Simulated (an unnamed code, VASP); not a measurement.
**AlAs in VASP and in the unnamed code**

```xyz
4
Lattice="4.0382 0.0000 0.0000 -2.0191 3.4972 0.0000 0.0000 0.0000 18.4173" Properties=species:S:1:pos:R:3 pbc="T T T"
Al    0.0000    2.3314    4.9586
Al   -2.0191    5.8286    9.5873
As    2.0191    1.1657    4.5000
As    0.0000    4.6629    9.1286
```

Alike in both runs: task single point; functional PBE; dispersion D3(BJ); k mesh 9 × 9 × 1; occupations gaussian, width 0.05 eV; no spin polarisation.

|  | VASP | unnamed code |
| --- | --- | --- |
| version | VASP 6.6.1 | unnamed code |
| potentials or method | VASP PAW PBE potentials, release 64 (Al, As) | scalar-relativistic, plane waves, PAW |
| plane-wave cutoff (eV) | 400 | 420 |
| valence electrons in the cell | 16 | 36 |

VASP gave:

```
gap on the k mesh at the Fermi level (eV) : 0.90
least direct gap on the mesh (eV)         : 1.12
rms of the force components (eV/Å)        : 0.021
```

Estimate the unnamed code's values.

gap on the k mesh at the Fermi level (eV): 0.91; least direct gap on the mesh (eV): 1.13; rms of the force components (eV/Å): 0.017.

VASP's potentials hold 16 valence electrons a cell and the unnamed code's 36, so a difference there can come from the potentials and not from the codes. The unnamed code's warnings: xc potential rough in thin density.

How long it took:

- unnamed code: 7.8 s of wall time on 1 thread of an Arm Neoverse V2, started by `dft run input.yaml --threads 1 --pin off --max-ram 3072MiB --backend cpu --events-out ev --progress --plain --runs-dir out`.

Each run was timed once on a host shared with other jobs, which can slow it. A run may also have computed things that aren't shown. The unnamed code was a development build. These times show the scale of the cost.
